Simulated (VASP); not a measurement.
# Al (P6/mmm) in VASP: a series of runs

Al is run at these levels: BLYP; tasks: single point.

Program: VASP 6.6.1. These are calculated values, not measurements. Logs are shortened: lines on timing, memory, paths and dates and some standing lists are left out, and cuts for length are marked.

## Step 1: The cell of the first run

Symmetry: P6/mmm, No. 191, hexagonal system. Conventional cell: a = 4.855 Å, b = 4.855 Å, c = 3.044 Å, α = 90.00°, β = 90.00°, γ = 120.00°. Al (site symmetry 6/mmm) has 14 Al at 3.04 to 3.19 Å within 4.0 Å. Al (site symmetry -6m2) has 11 Al at 2.80 to 3.19 Å within 3.7 Å.

## Step 2: Single point, BLYP (volume scaled by 1.12)

Input file INCAR:

```
SYSTEM = Al
PREC = Accurate ; ENCUT = 520
EDIFF = 1E-6 ; ISMEAR = -1
SIGMA = 0.1 ; LREAL = .FALSE.
LASPH = .TRUE. ; NELM = 100
ALGO = Normal ; ISIF = 2
LWAVE = .FALSE. ; LCHARG = .TRUE.
GGA = B5 ; ALDAX = 1.0
AGGAX = 1.0 ; AGGAC = 1.0
ALDAC = 0.0 ; LELF = .TRUE.
LVHAR = .TRUE. ; NBANDS = 12
```

Input file KPOINTS:

```
Automatic mesh
0
G
  9 9 12
  0 0 0
```

Input file POSCAR:

```
Al
1.0
    4.8550614792      0.0000000000      0.0000000000
   -2.4275307396      4.2046065779      0.0000000000
    0.0000000000      0.0000000000      3.0440982852
Al
3
Direct
    0.0000000000      1.0000000000      0.0000000000
    0.3333333333      0.6666666667      0.5000000000
    0.6666666667      0.3333333333      0.5000000000
```

Potentials or basis: VASP PAW PBE potentials, release 64 (Al).

Started as:

```
> cat potpaw_PBE.64/Al/POTCAR > POTCAR
> mpirun -np 1 vasp_std > vasp.out
```

OUTCAR:

```text
SYSTEM = Al
   PREC = Accurate
   ENCUT = 520
   EDIFF = 1E-6
   ISMEAR = -1
   LREAL = .FALSE.
   LASPH = .TRUE.
   NELM = 100
   ISIF = 2
   GGA = B5

 ion  position               nearest neighbor table
   1  0.000  0.000  0.000-   2 3.19   3 3.19   2 3.19   3 3.19   2 3.19   2 3.19   3 3.19   3 3.19
                             3 3.19   3 3.19   2 3.19   2 3.19
   2  0.333  0.667  0.500-   3 2.80   3 2.80   3 2.80   1 3.19   1 3.19   1 3.19   1 3.19   1 3.19
                             1 3.19
   3  0.667  0.333  0.500-   2 2.80   2 2.80   2 2.80   1 3.19   1 3.19   1 3.19   1 3.19   1 3.19
                             1 3.19

  LATTYP: Found a hexagonal cell.
 ALAT       =     4.8550614792
 C/A-ratio  =     0.6269947967

  Lattice vectors:

 A1 = (   4.8550614792,   0.0000000000,   0.0000000000)
 A2 = (  -2.4275307396,   4.2046065779,   0.0000000000)
 A3 = (   0.0000000000,   0.0000000000,   3.0440982852)

Analysis of symmetry for initial positions (statically):
=====================================================================
 Subroutine PRICEL returns:
 Original cell was already a primitive cell.

 Routine SETGRP: Setting up the symmetry group for a
 hexagonal supercell.

 Subroutine GETGRP returns: Found 24 space group operations
 (whereof 24 operations were pure point group operations)
 out of a pool of 24 trial point group operations.

The static configuration has the point symmetry D_6h.

Analysis of symmetry for dynamics (positions and initial velocities):
=====================================================================
 Subroutine PRICEL returns:
 Original cell was already a primitive cell.

 Routine SETGRP: Setting up the symmetry group for a
 hexagonal supercell.

 Subroutine GETGRP returns: Found 24 space group operations
 (whereof 24 operations were pure point group operations)
 out of a pool of 24 trial point group operations.

The dynamic configuration has the point symmetry D_6h.

 Subroutine INISYM returns: Found 24 space group operations
 (whereof 24 operations are pure point group operations),
 and found     1 'primitive' translations

----------------------------------------------------------------------------------------

                                     Primitive cell

  volume of cell :      62.1411

  direct lattice vectors                    reciprocal lattice vectors
     4.855061479  0.000000000  0.000000000     0.205970615  0.118917190  0.000000000
    -2.427530740  4.204606578  0.000000000     0.000000000  0.237834380  0.000000000
     0.000000000  0.000000000  3.044098285     0.000000000  0.000000000  0.328504505

  length of vectors
     4.855061479  4.855061479  3.044098285     0.237834380  0.237834380  0.328504505

  position of ions in fractional coordinates (direct lattice)
     0.000000000  0.000000000  0.000000000
     0.333333333  0.666666667  0.500000000
     0.666666667  0.333333333  0.500000000

  ion indices of the primitive-cell ions
   primitive index   ion index
                 1           1
                 2           2
                 3           3

----------------------------------------------------------------------------------------

 KPOINTS: Automatic mesh

Automatic generation of k-mesh.
 Grid dimensions read from file:
 generate k-points for:    9    9   12

 Generating k-lattice:

  Cartesian coordinates                     Fractional coordinates (reciprocal lattice)
     0.022885624  0.013213021  0.000000000     0.111111111 -0.000000000  0.000000000
     0.000000000  0.026426042  0.000000000     0.000000000  0.111111111  0.000000000
     0.000000000  0.000000000  0.027375375     0.000000000  0.000000000  0.083333333

  Length of vectors
     0.026426042  0.026426042  0.027375375

  Shift w.r.t. Gamma in fractional coordinates (k-lattice)
     0.000000000  0.000000000  0.000000000

 Subroutine IBZKPT returns following result:
 ===========================================

 Found     84 irreducible k-points:

 Following reciprocal coordinates:
            Coordinates               Weight
  0.000000  0.000000  0.000000      1.000000
  0.111111  0.000000  0.000000      6.000000
  0.222222  0.000000  0.000000      6.000000
  0.333333  0.000000  0.000000      6.000000
  0.444444  0.000000  0.000000      6.000000
  0.111111  0.111111  0.000000      6.000000
[... 16 lines left out ...]
  0.333333  0.222222  0.083333     24.000000
  0.333333  0.333333  0.083333      4.000000
 [... further k-points ...]
   k-points           NKPTS =     84   k-points in BZ     NKDIM =     84   number of bands    NBANDS=     12
   number of dos      NEDOS =    301   number of ions     NIONS =      3
   total plane-waves  NPLWV =  31104
   dimension x,y,z NGX =    36 NGY =   36 NGZ =   24
   dimension x,y,z NGXF=    72 NGYF=   72 NGZF=   48
   ions per type =               3
   NGX,Y,Z   is equivalent  to a cutoff of  12.33, 12.33, 13.11 a.u.
   NGXF,Y,Z  is equivalent  to a cutoff of  24.65, 24.65, 26.21 a.u.
 SYSTEM =  Al
   PREC   = accura    normal or accurate (medium, high low for compatibility)
   ISTART =      0    job   : 0-new  1-cont  2-samecut
   ICHARG =      2    charge: 1-file 2-atom 10-const
   ISPIN  =      1    spin polarized calculation?
   LNONCOLLINEAR =      F non collinear calculations
   LSORBIT =      F    spin-orbit coupling
   LASPH  =      T    aspherical Exc in radial PAW
   ENCUT  =  520.0 eV  38.22 Ry    6.18 a.u.   9.03  9.03  5.66*2*pi/ulx,y,z
   NELM   =    100;   NELMIN=  2; NELMDL= -5     # of ELM steps
   EDIFF  = 0.1E-05   stopping-criterion for ELM
   LREAL  =      F    real-space projection
   EDIFFG = 0.1E-04   stopping-criterion for IOM
   NSW    =      0    number of steps for IOM
   IBRION =     -1    ionic relax: 0-MD 1-quasi-New 2-CG
   NFREE  =      0    steps in history (QN), initial steepest desc. (CG)
   ISIF   =      2    stress and relaxation
   ISYM   =      2    0-nonsym 1-usesym 2-fastsym
   POTIM  = 0.5000    time-step for ionic-motion
   TEBEG  =    0.0;   TEEND  =   0.0 temperature during run
   PSTRESS=    0.0 pullay stress
   NELECT =       9.0000    total number of electrons
   NUPDOWN=      -1.0000    fix difference up-down
   EMIN   =  10.00;   EMAX   =-10.00  energy-range for DOS
   EFERMI =   0.00;   METHOD = LEGACY
   ISMEAR =    -1;   SIGMA  =   0.10  broadening in eV -4-tet -1-fermi 0-gaus
   EFERMI_NEDOS =   21; number of points for ismear=-14 and -15
   IALGO  =     38    algorithm
   IMIX   =      4    mixing-type and parameters
     AMIX     =   0.40;   BMIX     =  1.00
     AMIX_MAG =   1.60;   BMIX_MAG =  1.00
  volume/ion in A,a.u.               =      20.71       139.78
  Fermi-wavevector in a.u.,A,eV,Ry     =   0.859731  1.624657 10.056582  0.739138
  Thomas-Fermi vector in A             =   1.977130
   LORBIT       =      0    0 simple, 1 ext, 2 COOP (PROOUT), +10 PAW based schemes
   GGA     = B5    functional components
   LHFCALC =     F    Hartree Fock is set to
   AEXX    =    0.0000 exact exchange contribution
   IVDW    =     0    specifies the selected vdW correction
   LEPSILON=     F    determine dielectric tensor
   LRPA    =     F    only Hartree local field effects (RPA)
 non-spin polarized calculation
  energy-cutoff  :      520.00
  volume of cell :       62.14
 maximum number of plane-waves:      1697
   NGX = 19   NGY = 19   NGZ = 11

 number of electron       9.0000000 magnetization

 Free energy of the ion-electron system (eV)
  ---------------------------------------------------
  ext. energy  EPLUGINS =         0.00000000
  ---------------------------------------------------
  free energy    TOTEN  =        -7.77739071 eV

  energy without entropy =       -7.72650849  energy(sigma->0) =       -7.75194960

 E-fermi :   6.1859     XC(G=0):  -8.8329

 val. band max:        6.1586421164   @ k =   0.3333   0.0000   0.5000
 cond. band min:       6.1864175873   @ k =   0.3333   0.3333   0.3333
 fundamental gap:      0.0277754709
 Fermi energy:         6.1858918381

 k-point     1 :       0.0000    0.0000    0.0000
  band No.  band energies     occupation
      1      -3.3603      2.00000
      2       4.5724      2.00000
      3       4.7182      2.00000
      4       4.7759      2.00000
      5       4.7759      2.00000
      6       4.9298      1.99999
      7       4.9298      1.99999
      8      11.2615      0.00000
      9      12.6305      0.00000
     10      17.2914      0.00000
     11      17.4074      0.00000
     12      17.7854      0.00000

 k-point     2 :       0.1111    0.0000    0.0000
  band No.  band energies     occupation
      1      -3.2572      2.00000
      2       3.1036      2.00000
      3       3.9101      2.00000
      4       4.0772      2.00000
      5       5.7080      1.98334
      6       5.8199      1.94981
      7       6.6337      0.02245
      8      11.3516      0.00000
      9      12.7110      0.00000
     10      16.7086      0.00000
     11      16.7473      0.00000
     12      16.8982      0.00000

 k-point     3 :       0.2222    0.0000    0.0000
  band No.  band energies     occupation
      1      -2.9485      2.00000
      2       1.6133      2.00000
      3       3.3090      2.00000
      4       3.4992      2.00000
      5       6.8700      0.00214
      6       6.9712      0.00078
      7       8.6299      0.00000
      8      11.6219      0.00000
      9      12.9187      0.00000
     10      15.0654      0.00000
     11      15.2069      0.00000
     12      15.5980      0.00000

 k-point     4 :       0.3333    0.0000    0.0000
  band No.  band energies     occupation
      1      -2.4352      2.00000
      2       0.3088      2.00000
      3       2.9045      2.00000
      4       3.1131      2.00000
      5       8.2010      0.00000
      6       8.3083      0.00000
      7      10.7317      0.00000
      8      12.0719      0.00000
      9      12.7537      0.00000
     10      13.3433      0.00000
     11      13.8728      0.00000
     12      14.4802      0.00000

 k-point     5 :       0.4444    0.0000    0.0000
  band No.  band energies     occupation
      1      -1.7194      2.00000
      2      -0.8035      2.00000
      3       2.7013      2.00000
      4       2.9199      2.00000
      5       9.6764      0.00000
      6       9.8136      0.00000
      7      11.2896      0.00000
      8      11.5410      0.00000
      9      12.6742      0.00000
     10      12.7001      0.00000
     11      13.5075      0.00000
     12      14.1273      0.00000
[... 228 lines left out ...]
      1      -1.1070      2.00000
      2      -1.0963      2.00000
      3       1.6176      2.00000
      4       4.3007      2.00000
      5       9.3308      0.00000
      6       9.6091      0.00000
      7      11.2553      0.00000
      8      11.3461      0.00000
      9      11.9362      0.00000
     10      12.1739      0.00000
     11      13.9613      0.00000
     12      14.1981      0.00000

 k-point    22 :       0.2222    0.2222    0.0833
  band No.  band energies     occupation
      1      -2.0191      2.00000
      2       0.7116      2.00000
      3       0.7234      2.00000
      4       5.9669      1.79871
      5       6.1432      1.21023
      6      10.5027      0.00000
      7      10.9402      0.00000
      8      11.0802      0.00000
      9      11.3632      0.00000
     10      13.1903      0.00000
     11      13.4229      0.00000
     12      15.4460      0.00000

 k-point    23 :       0.3333    0.2222    0.0833
  band No.  band energies     occupation
      1      -1.3052      2.00000
      2      -0.3917      2.00000
      3       0.5162      2.00000
      4       5.8558      1.92889
      5       7.5926      0.00000
      6       9.2956      0.00000
      7      11.2341      0.00000
      8      11.8016      0.00000
      9      12.3211      0.00000
     10      13.2298      0.00000
     11      13.6918      0.00000
     12      14.3837      0.00000

 k-point    24 :       0.3333    0.3333    0.0833
  band No.  band energies     occupation
      1      -0.5044      2.00000
      2      -0.4873      2.00000
      3      -0.4873      2.00000
      4       7.2971      0.00003
      5       7.6011      0.00000
      6       7.6011      0.00000
      7      11.8035      0.00000
      8      11.8035      0.00000
      9      12.0665      0.00000
     10      14.3759      0.00000
     11      14.3759      0.00000
     12      14.7131      0.00000

 [... further k-points ...]
[... 5 lines left out ...]
  --------------------------------------------------------------------------------------
  -------------------------------------------------------------------------------------
  Total       -1.5509880     -1.5509880     -1.6115857      0.0000000     -0.0000000      0.0000000
  in kB      -39.9889738    -39.9889738    -41.5513586      0.0000000     -0.0000000      0.0000000
  external PRESSURE =     -40.5097687 kB  Pullay stress =       0.0000000 kB

 VOLUME and BASIS-vectors are now :
 -----------------------------------------------------------------------------
  energy-cutoff  :      520.00
  volume of cell :       62.14
      direct lattice vectors                 reciprocal lattice vectors
     4.855061479  0.000000000  0.000000000     0.205970615  0.118917190  0.000000000
    -2.427530740  4.204606578  0.000000000     0.000000000  0.237834380  0.000000000
     0.000000000  0.000000000  3.044098285     0.000000000  0.000000000  0.328504505

 POSITION                                       TOTAL-FORCE (eV/Angst)
 -----------------------------------------------------------------------------------
      0.00000      0.00000      0.00000        -0.000000      0.000000      0.000000
     -0.00000      2.80307      1.52205         0.000000     -0.000000      0.000000
      2.42753      1.40154      1.52205        -0.000000      0.000000      0.000000
 -----------------------------------------------------------------------------------
    total drift:                                0.000000     -0.000000     -0.000000

  FREE ENERGIE OF THE ION-ELECTRON SYSTEM (eV)
  ---------------------------------------------------
  free  energy   TOTEN  =        -7.7773907081 eV

  energy  without entropy=       -7.7265084939  energy(sigma->0) =       -7.75194960
```

Wall time 33 s (1 thread of Intel Xeon 6975P-C, shared host); peak memory 0.2 GiB.

Results:

| Property | Result |
| --- | --- |
| Free energy | -7.7774 eV |
| Pressure | -4.1 GPa |

Caveat: the cell differs from its parent crystal (volume scaled by 1.12); the PAW data sets were made with another functional, which shifts forces and pressure a little.

## Step 3: Single point, BLYP

This run uses another cell than the first one, of 18.49 Å³/atom, 0.893 times its volume.

Input file INCAR:

```
SYSTEM = Al
PREC     = Accurate       ! precision mode
ENCUT    = 520            ! plane-wave cutoff, eV
EDIFF    = 1E-6           ! SCF threshold, eV
ISMEAR   = -1             ! smearing method
SIGMA    = 0.1            ! smearing width, eV
LREAL    = .FALSE.        ! projectors in reciprocal space
LASPH    = .TRUE.         ! aspherical terms in the spheres
NELM     = 60             ! most SCF steps
ALGO     = Normal         ! electronic algorithm
ISIF     = 2              ! what is computed and relaxed
LWAVE    = .FALSE.        ! write WAVECAR
LCHARG   = .TRUE.         ! write CHGCAR
GGA      = B5             ! functional
ALDAX    = 1.0          
AGGAX    = 1.0          
AGGAC    = 1.0          
ALDAC    = 0.0          
LELF     = .TRUE.         ! ELF
LVHAR    = .TRUE.       
NBANDS   = 12             ! bands
```

Input file KPOINTS:

```
regular mesh
0
G
  10 10 14
  0 0 0
```

Input file POSCAR:

```
Al
1.0
    4.6750765470      0.0000000000      0.0000000000
   -2.3375382735      4.0487350543      0.0000000000
    0.0000000000      0.0000000000      2.9312486692
Al
3
Direct
    0.0000000000      1.0000000000      0.0000000000
    0.3333333333      0.6666666667      0.5000000000
    0.6666666667      0.3333333333      0.5000000000
```

Potentials or basis: VASP PAW PBE potentials, release 64 (Al).

Started as:

```
> cat potpaw_PBE.64/Al/POTCAR > POTCAR
> mpirun -np 1 vasp_std > vasp.out
```

Run time: 44 s. Hardware: 1 thread of Intel Xeon 6975P-C, shared host; peak memory 0.2 GiB.

It converged, with:

```yaml
Free_energy: -7.8771 eV
Pressure: 0.1 GPa
```

Stress tensor (GPa, compression positive):
```
 0.73  0.00  0.00
 0.00  0.73  0.00
 0.00  0.00 -1.28
```

Levels at points of the mesh, in eV from the Fermi level:
| k point | band 1 | band 2 | band 3 | band 4 | band 5 | band 6 | band 7 | band 8 | band 9 |
| --- | --- | --- | --- | --- | --- | --- | --- | --- | --- |
| (0.00, 0.00, 0.00) | -10.28 | -1.68 | -1.68 | -1.54 | -1.54 | -1.35 | -1.22 | 5.54 | 6.75 |
| (0.50, 0.00, 0.00) | -8.05 | -8.03 | -3.71 | -3.60 | 4.47 | 4.66 | 4.83 | 4.89 | 7.46 |
| (0.00, 0.00, 0.50) | -6.43 | -5.61 | 1.21 | 1.21 | 2.04 | 2.27 | 2.38 | 2.38 | 2.59 |
| (0.50, 0.00, 0.50) | -4.27 | -4.22 | -3.47 | -3.41 | -0.35 | 0.39 | 0.65 | 0.99 | 7.73 |

Caveat: the PAW data sets were made with another functional, which shifts forces and pressure a little.
